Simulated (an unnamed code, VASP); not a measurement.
# Two plane-wave programs on Cu

```xyz
2
Lattice="2.5718 0.0000 0.0000 0.0000 2.5718 0.0000 0.0000 0.0000 3.6145" Properties=species:S:1:pos:R:3 pbc="T T T"
Cu    0.0000    0.0000    0.0000
Cu    1.2859    1.2859    1.8073
```

Alike in both runs: functional PBE; k mesh 16 × 16 × 12; occupations methfessel-paxton of order 1, width 0.1 eV; no spin polarisation.

The unnamed code relaxed the structure, and its values are those at the end. VASP's run is a single point on that final structure, the one shown.

|  | VASP | unnamed code |
| --- | --- | --- |
| version | VASP 6.6.1 | unnamed code |
| potentials or method | VASP PAW PBE potentials, release 64 (Cu) | scalar-relativistic, plane waves, PAW |
| plane-wave cutoff (eV) | 520 | 420 |
| valence electrons in the cell | 22 | 38 |

|  | VASP | unnamed code | unnamed code less VASP |
| --- | --- | --- | --- |
| gap on the k mesh at the Fermi level (eV) | none | none | - |
| pressure (GPa) | 1.0 | 0.0 | -0.99 |

A gap of «none» marks a metal or a gap that the smearing closes. VASP's potentials hold 22 valence electrons a cell and the unnamed code's 38, so a difference there can come from the potentials and not from the codes.

Run times:

- unnamed code: 23 s of wall time on 4 threads of an Intel Xeon Platinum 8175M (Skylake/Cascade Lake), started by `dft run input.yaml --threads 4 --pin off --max-ram 14336MiB --backend cpu --events-out ev --progress --plain --runs-dir out`.

Each time is that of a single run on a shared host, so it is rough. The unnamed code's time covers its whole relaxation, of 8 steps. The unnamed code was a development build.
